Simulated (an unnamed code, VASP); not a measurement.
# Two plane-wave programs on Ga2O

Contents of INCAR:

```
ALGO     = Normal         # electronic algorithm
EDIFF    = 1E-6           # SCF threshold, eV
EDIFFG   = -0.08          # ionic threshold
ENCUT    = 600            # plane-wave cutoff, eV
GGA      = PE             # functional
IBRION   = 2              # ionic algorithm
ISIF     = 3              # what is computed and relaxed
ISMEAR   = 0              # smearing method
LASPH    = T              # aspherical terms in the spheres
LCHARG   = F              # write CHGCAR
LREAL    = F              # projectors in reciprocal space
LWAVE    = F              # write WAVECAR
NELM     = 80             # most SCF steps
NSW      = 36             # ionic steps
PREC     = Accurate       # precision mode
SIGMA    = 0.15           # smearing width, eV
```

KPOINTS

```
k-points
0
Gamma
  4 4 4
```

POSCAR

```
Ga2O
1.0
    4.0207366300      0.0000000000      0.0000000000
    0.0000000000      3.1831458900      1.8707900200
    0.0000000000     -3.1831458900      1.8707900200
Ga O
2 1
Direct
    0.5000000000      0.4646668000      0.9645375800
    0.5000000000      0.9645375800      0.4646668000
    0.0000000000      0.2342529600      0.2342529600
```

Input for the unnamed code:

```yaml
crystal:
  lattice:
    - [4.02073663, 0.0, 0.0]
    - [0.0, 3.18314589, 1.87079002]
    - [0.0, -3.18314589, 1.87079002]
  atoms:
    - { symbol: Ga, position: [0.5, 0.4646668, 0.96453758] }
    - { symbol: Ga, position: [0.5, 0.96453758, 0.4646668] }
    - { symbol: O, position: [0.0, 0.23425296, 0.23425296] }
basis:
  ecutwfc: 420
kpoints:
  mp_grid: { grid: [4, 4, 4] }
hamiltonian:
  xc: pbe
scf:
  occupations: { method: gaussian, width: 0.15 }
  lower_state_search: "off"
output:
  forces: true
  stress: true
  eigenvalues: true
relax:
  adjacent_minimum: "off"
  f_tol: 0.08
  max_steps: 16
  cell: { stress_tol: 0.8 }
```

Alike in both runs: task relaxation of cell and atoms; functional PBE; k mesh 4 × 4 × 4; occupations gaussian, width 0.15 eV; no spin polarisation.

```csv
,VASP,unnamed code
version,VASP 6.6.1,unnamed code
potentials or method,"VASP PAW PBE potentials, release 64 (Ga_d, O), cutoff 600 eV","scalar-relativistic, plane waves, PAW"
valence electrons in the cell,32,32
```

```csv
,VASP,unnamed code,unnamed code less VASP
"gap on the k mesh at the Fermi level, each at its own relaxed structure (eV)",none,none,-
relaxed volume (Å³/atom),17.73,17.93,+0.198
relaxed cell length with the largest relative difference (Å),2.887,2.875,-0.0122
```

A gap of «none» marks a metal or a gap that the smearing closes.

The k mesh is coarse, so the values compare programs but aren't converged.

Run times:

|  | unnamed code | VASP |
| --- | --- | --- |
| wall time | 18 s | not given |
| run on | 1 thread | 1 core |
| processor | AMD EPYC 9R45 (Zen 5) | AMD EPYC 7R13 (Zen 3) |
| launch command | `dft run input.yaml --threads 1 --pin off --max-ram 2560MiB --backend cpu --events-out ev --progress --plain --runs-dir out` | `mpirun -np 1 vasp_std > vasp.out` |

Each time is that of a single run on a host shared with other jobs, which can slow it. The unnamed code's time covers its whole relaxation, of 16 steps. The unnamed code was a development build.
